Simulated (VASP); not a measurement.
**Al9O: relaxation of the atoms with PBE**

System: Al9O, a slab with vacuum.

```xyz
10
Lattice="2.8543 0.0000 0.0000 -1.4272 9.7033 0.0000 0.0000 0.0000 20.2903" Properties=species:S:1:pos:R:3 pbc="T T T"
Al    1.4272    0.6297    4.0000
Al    1.4272    3.3179    4.9960
Al    0.0000    5.7962    5.1952
Al    1.4272    8.2746    5.3944
Al    0.0003    1.2395    6.4001
Al   -0.0073    3.9228    7.5233
Al    1.4243    6.4014    7.6799
Al   -0.0084    8.8410    7.8611
Al    1.4323    1.7608    8.7903
O     2.1459    6.6124    9.1562
```

```json
{
  "Program": "VASP 6.6.1",
  "Task": "relaxation of the atoms",
  "Functional": "PBE",
  "Potentials or basis": "VASP PAW PBE potentials, release 64 (Al, O)",
  "Cutoff": "520 eV",
  "k mesh": "9 × 3 × 1",
  "Occupations": "gaussian, width 0.1 eV",
  "Spin": "no spin polarisation",
  "Dipole correction": "yes",
  "Atoms held fixed (from 0)": "[0, 1, 2, 3, 4, 5, 6, 7]",
  "Further INCAR settings": "ALGO = Normal; EDIFF = 1e-06; IBRION = 2; EDIFFG = -0.025; NSW = 50",
  "Atoms held along some axes (from 0)": "atom 9 along a and b"
}
```

```yaml
Energy_gained_by_relaxing: 0.2 meV/atom
Ionic_steps: 5
Band_gap_on_the_k_mesh: zero (an odd number of electrons rules out a gap without spin polarisation)
```

The path:
```csv
step,energy change (eV),largest force on free atoms (eV/Å),pressure (GPa)
1,0.0000,0.1296,-1.01
2,-0.0008,0.0928,-0.98
3,-0.0009,0.0892,-0.98
4,-0.0015,0.0687,-0.99
5,-0.0023,0.0096,-1.02
```

Final structure:
```
CELL_PARAMETERS angstrom
2.85432 0.00000 0.00000
-1.42716 9.70333 0.00000
0.00000 0.00000 20.29027
ATOMIC_POSITIONS crystal
Al 0.53245 0.06490 0.19714
Al 0.67097 0.34194 0.24623
Al 0.29867 0.59735 0.25604
Al 0.92638 0.85275 0.26586
Al 0.06397 0.12774 0.31543
Al 0.19959 0.40427 0.37078
Al 0.82885 0.65971 0.37850
Al 0.45264 0.91113 0.38743
Al 0.59305 0.18268 0.43484
O 0.09252 0.68146 0.45102
```

Levels at points of the mesh, in eV from the Fermi level:
```
           k point  band 14  band 15  band 16  band 17  band 18  band 19
(0.00, 0.00, 0.00)    -1.64    -1.24    -0.81    -0.22     0.34     1.27
```

It took 11 min on 1 thread of AMD EPYC 7R13 Processor (Zen 3), with other jobs on the host, peak memory 0.73 GiB.
